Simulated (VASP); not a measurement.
Here is a VASP 6.6.1 calculation.

INCAR

```
PREC = Accurate ; ENCUT = 520
EDIFF = 1E-8 ; ISMEAR = -1
SIGMA = 0.08 ; LREAL = False
LASPH = True ; NELM = 100
ALGO = Normal ; ISIF = 2
LWAVE = False ; LCHARG = False
GGA = PS ; LEFG = True
NBANDS = 32 ; KPAR = 4
```

KPOINTS

```
Automatic mesh
0
Gamma
  7 7 7
```

The input POSCAR:

```
Bi2Te3
1.0
    2.1358415611      1.2043361099     10.1483743499
   -2.2501595557      1.2262661155     10.1703043555
   -0.0381670554     -2.5830872754     10.1783312946
Bi Te
2 3
Direct
    0.4000000000      0.4000000000      0.4000000000
    0.6000000000      0.6000000000      0.6000000000
    0.0000000000      0.0000000000      0.0000000000
    0.2095000000      0.2095000000      0.2095000000
    0.7905000000      0.7905000000      0.7905000000
```

Potentials or basis: VASP PAW PBE potentials, release 64 (Bi_d, Te).

Run with:

```sh
$ cat potpaw_PBE.64/Bi_d/POTCAR potpaw_PBE.64/Te/POTCAR > POTCAR
$ mpirun -np 4 vasp_std > vasp.out
```

(1) Predict the pressure.

(2) Predict the band gap on the k mesh.

(3) Estimate the largest force.

## Answers

(1) -0.6 GPa.

(2) 0.22 eV.

(3) 0.122 eV/Å.

Caveat: the cell differs from its parent crystal (equal xy, yz and zx shear strains of -1 %); without QUAD_EFG the Cq values of the log hold for a quadrupole moment of 1 mb, not for the nuclei; the PAW data sets were made with another functional, which shifts forces and pressure a little; spin-orbit coupling is left out, which moves the levels of the heavy elements.

Run time: the VASP run behind this (5 atoms in its input) took 23 min of wall time on 4 MPI ranks of virtual AMD Turin. The host was shared with other jobs.
